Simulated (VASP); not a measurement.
Write the native input for VASP 6.6.1 that does the following.

```yaml
Task: single point
Functional: PBE
Dispersion: D4
Potentials_or_basis: VASP PAW PBE potentials, release 64 (Mg, Si)
Cutoff: 600 eV
k_mesh: 6 × 6 × 6
Occupations: gaussian, width 0.01 eV
Spin: no spin polarisation
Dipole_correction: no
Further_INCAR_settings: ALGO = Normal; EDIFF = 1e-06; NBANDS = 11
```

The structure of Mg2Si lies in POSCAR:

```
Mg2Si
1.0
    0.0000000000      3.1689705500      3.1689705500
    3.1689705500      0.0000000000      3.1689705500
    3.1689705500      3.1689705500      0.0000000000
Mg Si
2 1
Direct
    0.2500000000      0.2500000000      0.2500000000
    0.7500000000      0.7500000000      0.7500000000
    0.0000000000      0.0000000000      0.0000000000
```

These files were run (other wordings do the same):

INCAR

```
PREC = Accurate
ENCUT = 600
EDIFF = 1E-6
ISMEAR = 0
SIGMA = 0.01
LREAL = False
LASPH = True
NELM = 120
ALGO = Normal
ISIF = 2
LWAVE = False
LCHARG = True
GGA = PE
IVDW = 13
LELF = True
LVHAR = True
NBANDS = 11
GGA_COMPAT = False
```

KPOINTS

```
Automatic mesh
0
Gamma
  6 6 6
```

Potentials or basis: VASP PAW PBE potentials, release 64 (Mg, Si).

Run with:

```console
$ cat potpaw_PBE.64/Mg/POTCAR potpaw_PBE.64/Si/POTCAR > POTCAR
$ mpirun -np 1 vasp_std > vasp.out
```

Results of the run:

The pressure is -1.1 GPa. The band gap on the k mesh is 0.19 eV (least direct gap 1.91 eV). The dispersion energy per atom is -0.213 eV.

Caveat: semilocal functionals underestimate gaps, and a narrow one can read as zero.

Run time: 12 s on 1 thread of Intel Xeon 8259CL, with other jobs on the host, peak memory 0.2 GiB.
